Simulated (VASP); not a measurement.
Set up this calculation in VASP 6.6.1, as the native input.

- Task: single point
- Functional: PBEsol
- Potentials or basis: VASP PAW PBE potentials, release 64 (Zn, Hg, Te)
- Cutoff: 500 eV
- k mesh: 6 × 6 × 6
- Occupations: fermi-dirac, width 0.03 eV
- Spin: no spin polarisation
- Dipole correction: no
- Further INCAR settings: ALGO = Normal; EDIFF = 1e-06; NBANDS = 36

The structure of ZnHg2Te3 lies in POSCAR:

```
ZnHg2Te3
1.0
    7.1192615565      0.0000000000      0.0000000000
   -3.5596307782      6.1654613641      0.0000000000
    0.0000000000      0.0000000000      4.2741468307
Zn Hg Te
1 2 3
Direct
    0.0000000000      0.0000000000      0.0000000000
    0.3333333333      0.6666666667      0.0000000000
    0.6666666667      0.3333333333      0.0000000000
    0.5000000000      0.0000000000      0.5000000000
    0.0000000000      0.5000000000      0.5000000000
    0.5000000000      0.5000000000      0.5000000000
```

The input as run:

INCAR

```
PREC = Accurate
ENCUT = 500
EDIFF = 1E-6
ISMEAR = -1
SIGMA = 0.03
LREAL = F
LASPH = T
NELM = 120
ALGO = Normal
ISIF = 2
LWAVE = F
LCHARG = F
GGA = PS
NBANDS = 36
GGA_COMPAT = F
```

KPOINTS

```
Automatic mesh
0
Gamma
  6 6 6
```

Potentials or basis: VASP PAW PBE potentials, release 64 (Zn, Hg, Te).

Command:

```sh
$ cat potpaw_PBE.64/Zn/POTCAR potpaw_PBE.64/Hg/POTCAR potpaw_PBE.64/Te/POTCAR > POTCAR
$ mpirun -np 1 vasp_std > vasp.out
```

It gave:

* Pressure: 0.1 GPa
* Band gap on the k mesh: zero (bands 27 and 28 overlap by 1.06 eV)

Caveat: the PAW data sets were made with another functional, which shifts forces and pressure a little; spin-orbit coupling is left out, which moves the levels of the heavy elements.

It took 4.4 min on 1 thread of Oxide Virtual Turin-like Processor (shared host), peak memory 0.37 GiB.
